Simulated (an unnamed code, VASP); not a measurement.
# One calculation of Ba2LuRuN6, two programs

```xyz
10
Lattice="0.0000 4.2007 4.2007 4.2007 0.0000 4.2007 4.2007 4.2007 0.0000" Properties=species:S:1:pos:R:3 pbc="T T T"
Lu    0.0000    0.0000    0.0000
N     2.2104    4.2007    4.2007
N     4.2007    2.2104    4.2007
N     6.1911    4.2007    4.2007
N     4.2007    6.1911    4.2007
N     4.2007    4.2007    2.2104
N     4.2007    4.2007    6.1911
Ru    4.2007    4.2007    4.2007
Ba    2.1004    2.1004    2.1004
Ba    6.3011    6.3011    6.3011
```

Alike in both runs: task single point; functional LDA; k mesh 4 × 4 × 4; no spin polarisation.

|  | VASP | unnamed code |
| --- | --- | --- |
| version | VASP 6.6.1 | unnamed code |
| potentials or method | VASP PAW PBE potentials, release 64 (Lu, N, Ru_sv, Ba_sv) | PAW plane waves |
| plane-wave cutoff (eV) | 700 | 420 |
| occupations | fermi-dirac, width 0.1 eV | fermi-dirac |
| valence electrons in the cell | 91 | 91 |

|  | VASP | unnamed code | unnamed code less VASP |
| --- | --- | --- | --- |
| gap on the k mesh at the Fermi level (eV) | none | none | - |
| pressure (GPa) | -7.4 | -8.9 | -1.51 |
| rms of the force components (eV/Å) | 0.434 | 0.407 | -0.0269 |

VASP's potentials were made for PBE, not for LDA. LDA's correlation is that of Perdew and Zunger in VASP and of Perdew and Wang (1992) in the unnamed code. Atom by atom the forces differ by 0.027 eV/Å (rms over components). A gap of «none» marks a metal or a gap that the smearing closes.

Spin-orbit coupling is off throughout.
